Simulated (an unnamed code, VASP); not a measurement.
# Ga2Sb2CO: VASP beside the unnamed code

File INCAR:

```
SYSTEM = Ga2Sb2CO
ALGO = Normal ; DIPOL = 0.5 0.5 0.348
EDIFF = 1E-6 ; ENCUT = 520
GGA = PE ; GGA_COMPAT = .FALSE.
IDIPOL = 3 ; ISIF = 2
ISMEAR = 0 ; IVDW = 12
LASPH = .TRUE. ; LCHARG = .FALSE.
LDIPOL = .TRUE. ; LREAL = .FALSE.
LWAVE = .FALSE. ; NBANDS = 42
NELM = 120 ; NELMDL = -8
PREC = Accurate ; SIGMA = 0.1
```

File KPOINTS:

```
k-points
0
G
  6 6 1
  0 0 0
```

The input POSCAR:

```
Ga2Sb2CO
1.0
    4.3343814647      0.0000000000      0.0000000000
   -2.1671907324      3.7536844581      0.0000000000
    0.0000000000      0.0000000000     23.6197422994
Sb Ga O C
2 2 1 1
Direct
    0.0000000000      0.0000000000      0.1693498578
    0.3333333333      0.6666666667      0.3259656336
    0.3333333333      0.6666666667      0.2068080104
    0.6666666667      0.3333333333      0.3585874135
    0.6666666667      0.7777777778      0.4898335533
    0.6666666667      0.7777777778      0.5385216375
```

Input for the unnamed code:

```yaml
crystal:
  lattice:
    - [4.3343814647, 0.0, 0.0]
    - [-2.1671907324, 3.7536844581, 0.0]
    - [0.0, 0.0, 23.6197422994]
  atoms:
    - { symbol: Sb, position: [0.0, 0.0, 0.1693498578] }
    - { symbol: Ga, position: [0.3333333333, 0.6666666667, 0.2068080104] }
    - { symbol: Sb, position: [0.3333333333, 0.6666666667, 0.3259656336] }
    - { symbol: Ga, position: [0.6666666667, 0.3333333333, 0.3585874135] }
    - { symbol: O, position: [0.6666666667, 0.7777777778, 0.4898335533] }
    - { symbol: C, position: [0.6666666667, 0.7777777778, 0.5385216375] }
basis:
  ecutwfc: 420
kpoints:
  mp_grid: { grid: [6, 6, 1] }
hamiltonian:
  xc: pbe
  pseudopotentials: { kind: paw, paw: { folder: soft_1 } }
  dispersion: d3bj
scf:
  occupations: { method: gaussian, width: 0.1 }
output:
  forces: true
  eigenvalues: true
efield:
  axis: 3
  dipole_correction: true
  ramp_width: 0.04
```

Alike in both runs: task single point; functional PBE; dispersion D3(BJ); k mesh 6 × 6 × 1; occupations gaussian, width 0.1 eV; no spin polarisation.

|  | VASP | unnamed code |
| --- | --- | --- |
| version | VASP 6.6.1 | unnamed code |
| potentials or method | VASP PAW PBE potentials, release 64 (Sb_d_GW, Ga_d, O, C) | scalar-relativistic, plane waves, PAW |
| plane-wave cutoff (eV) | 520 | 420 |
| valence electrons in the cell | 66 | 66 |

VASP gave:

```
gap on the k mesh at the Fermi level (eV) : 0.02
least direct gap on the mesh (eV)         : 0.16
rms of the force components (eV/Å)        : 0.227
```

Which values does the unnamed code return?

gap on the k mesh at the Fermi level (eV): 0.02; least direct gap on the mesh (eV): 0.16; rms of the force components (eV/Å): 0.496.

One of these differences is far larger than is usual between the two programs; its cause wasn't traced.

Neither program's run includes spin-orbit coupling. Noted on VASP's run: the standard files for N, O and F lose accuracy on very short bonds.

Time and hardware:

- unnamed code: 36 s of wall time on 1 thread of an Arm Neoverse V1, started by `dft run input.yaml --threads 1 --pin off --max-ram 3072MiB --backend cpu --events-out ev --progress --plain --runs-dir out`.

Each run was timed once on a shared host, so it is rough. A time includes anything else that the run computed. The unnamed code was a development build.
